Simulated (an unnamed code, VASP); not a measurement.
# EuTiO3: VASP beside the unnamed code

File INCAR:

```
SYSTEM = EuTiO3
  PREC = Accurate
  ENCUT = 600
  EDIFF = 1E-6
  ISMEAR = 0
  SIGMA = 0.05
  LREAL = .FALSE.
  LASPH = .TRUE.
  NELM = 200
  ALGO = Normal
  ISIF = 2
  LWAVE = .FALSE.
  LCHARG = .FALSE.
  ISPIN = 2
  MAGMOM = 7.45 0.06 -0.02 -0.02 -0.02
  LORBIT = 11
  LMAXMIX = 6
  LDAU = .TRUE.
  LDAUTYPE = 1
  LDAUL = 3 -1 -1
  LDAUU = 5 0 0
  LDAUJ = 0.7 0 0
  LDAUPRINT = 1
  GGA = PS
  NBANDS = 36
  GGA_COMPAT = .FALSE.
```

KPOINTS

```
Automatic mesh
0
G
  5 5 5
  0 0 0
```

File POSCAR:

```
EuTiO3
1.0
    3.9050012500      0.0000000000      0.0000000000
    0.0000000000      3.9050012500      0.0000000000
    0.0000000000      0.0000000000      3.9050012500
Eu Ti O
1 1 3
Direct
    0.0000000000      0.0000000000      0.0000000000
    0.5000000000      0.5000000000      0.5000000000
    0.0000000000      0.5000000000      0.5000000000
    0.5000000000      0.5000000000      0.0000000000
    0.5000000000      0.0000000000      0.5000000000
```

Input for the unnamed code:

```yaml
crystal:
  lattice:
    - [3.90500125, 0.0, 0.0]
    - [0.0, 3.90500125, 0.0]
    - [0.0, 0.0, 3.90500125]
  atoms:
    - { symbol: Eu, position: [0.0, 0.0, 0.0], spin: 7.0 }
    - { symbol: Ti, position: [0.5, 0.5, 0.5] }
    - { symbol: O, position: [0.0, 0.5, 0.5] }
    - { symbol: O, position: [0.5, 0.5, 0.0] }
    - { symbol: O, position: [0.5, 0.0, 0.5] }
basis:
  ecutwfc: 420
  ecutrho_ratio: 4
kpoints:
  mp_grid: { grid: [5, 5, 5] }
hamiltonian:
  xc: pbesol
  hubbard:
    sites:
      - { site: 0, l: f, u: 5.0, j: 0.7, starting_ns: [{ spin: up, occupation_matrix: s0up }, { spin: down, occupation_matrix: s0down }] }
    occupation_matrices:
      s0up:
        matrix:
          - [0.97, 0.0, 0.0, 0.0, 0.0, 0.0, 0.0]
          - [0.0, 0.97, 0.0, 0.0, 0.0, 0.0, 0.0]
          - [0.0, 0.0, 0.97, 0.0, 0.0, 0.0, 0.0]
          - [0.0, 0.0, 0.0, 0.97, 0.0, 0.0, 0.0]
          - [0.0, 0.0, 0.0, 0.0, 0.97, 0.0, 0.0]
          - [0.0, 0.0, 0.0, 0.0, 0.0, 0.97, 0.0]
          - [0.0, 0.0, 0.0, 0.0, 0.0, 0.0, 0.97]
      s0down:
        matrix:
          - [0.02, 0.0, 0.0, 0.0, 0.0, 0.0, 0.0]
          - [0.0, 0.02, 0.0, 0.0, 0.0, 0.0, 0.0]
          - [0.0, 0.0, 0.02, 0.0, 0.0, 0.0, 0.0]
          - [0.0, 0.0, 0.0, 0.02, 0.0, 0.0, 0.0]
          - [0.0, 0.0, 0.0, 0.0, 0.02, 0.0, 0.0]
          - [0.0, 0.0, 0.0, 0.0, 0.0, 0.02, 0.0]
          - [0.0, 0.0, 0.0, 0.0, 0.0, 0.0, 0.02]
    ns_hold: { iters: 10 }
scf:
  occupations: { method: gaussian, width: 0.05 }
  lower_state_search: "off"
  max_iter: 150
output:
  forces: true
  stress: true
  eigenvalues: true
  populations: true
  hubbard: { sites: [{ site: 0, l: f }] }
  write_density: true
  write_potential: true
  elf: true
  volumetric_format: npy
magnetization:
  spin_polarized: true
```

Alike in both runs: task single point; functional PBEsol; k mesh 5 × 5 × 5; occupations gaussian, width 0.05 eV; collinear spin; Hubbard terms Eu f U = 5.0 eV, J = 0.7 eV.

|  | VASP | unnamed code |
| --- | --- | --- |
| version | VASP 6.6.1 | unnamed code |
| potentials or method | VASP PAW PBE potentials, release 64 (Eu, Ti_sv, O) | scalar-relativistic, plane waves, PAW |
| plane-wave cutoff (eV) | 600 | 420 |
| valence electrons in the cell | 47 | 47 |

|  | VASP | unnamed code | unnamed code less VASP |
| --- | --- | --- | --- |
| pressure (GPa) | -2.8 | -2.6 | +0.20 |
| net moment per atom (μB) | 1.39 | 1.40 | +0.007 |
| size of the moment on the site where the two differ most (μB) | 6.62 | 6.78 | +0.153 |

VASP's potentials were made for PBE, not for PBEsol. Site moments also hang on the region over which each program counts them. The programs project onto different local orbitals, so the same U acts differently, and such runs can settle in different states.

Spin-orbit coupling is off throughout.

Cost of the runs:

|  | VASP | unnamed code |
| --- | --- | --- |
| wall time | not given | 3.3 s |
| run on | 1 core | 4 threads |
| processor | AMD EPYC (Zen 3) | Arm Neoverse V1 |
| launch command | `mpirun -np 1 vasp_std > vasp.out` | `dft run input.yaml --threads 4 --pin off --max-ram 6144MiB --backend cpu --events-out ev --progress --plain --runs-dir out` |

Each time is that of a single run on a host shared with other jobs, which can slow it. A time includes anything else that the run computed. The unnamed code was a development build. These times show the scale of the cost.
